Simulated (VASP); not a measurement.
Input of a VASP 6.6.1 run:

INCAR

```
  ALGO = Normal
  EDIFF = 1E-6
  ENCUT = 520
  GGA = PE
  ISIF = 2
  ISMEAR = 0
  IVDW = 12
  LASPH = True
  LCHARG = True
  LELF = True
  LREAL = False
  LVHAR = True
  LWAVE = False
  NBANDS = 20
  NELM = 100
  PREC = Accurate
  SIGMA = 0.05
```

The input KPOINTS:

```
k-points
0
Gamma
  12 12 12
```

File POSCAR:

```
WS2
1.0
    1.5470500000      0.8931897339      6.0395756060
   -1.5470500000      0.8931897339      6.0395756060
    0.0000000000     -1.7863794679      6.0395756060
W S
1 2
Direct
    0.9993440419      0.9993440419      0.9993440419
    0.7527816504      0.7527816504      0.7527816504
    0.5791743077      0.5791743077      0.5791743077
```

Potentials or basis: VASP PAW PBE potentials, release 64 (W_sv, S).

The run is started by

```bash
$ cat potpaw_PBE.64/W_sv/POTCAR potpaw_PBE.64/S/POTCAR > POTCAR
$ mpirun -np 1 vasp_std > vasp.out
```

Problem. Predict the dispersion energy per atom.

Solution. -0.455 eV.

Problem. Estimate the largest force.

Solution. 0.478 eV/Å.

Problem. Estimate the band gap on the k mesh.

Solution. 0.95 eV (least direct gap 2.17 eV).

Stress tensor (GPa, compression positive):
```
8.39 0.00 0.00
0.00 8.39 0.00
0.00 0.00 4.95
```

Caveat: the cell stands under pressure; spin-orbit coupling is left out, which moves the levels of the heavy elements. A k mesh can miss the band edges.

The PBE+D3(BJ) single point behind this (3 atoms in its input) took 3.4 min on one MPI rank of Intel Xeon 6975P-C (Granite Rapids). The host was shared with other jobs.
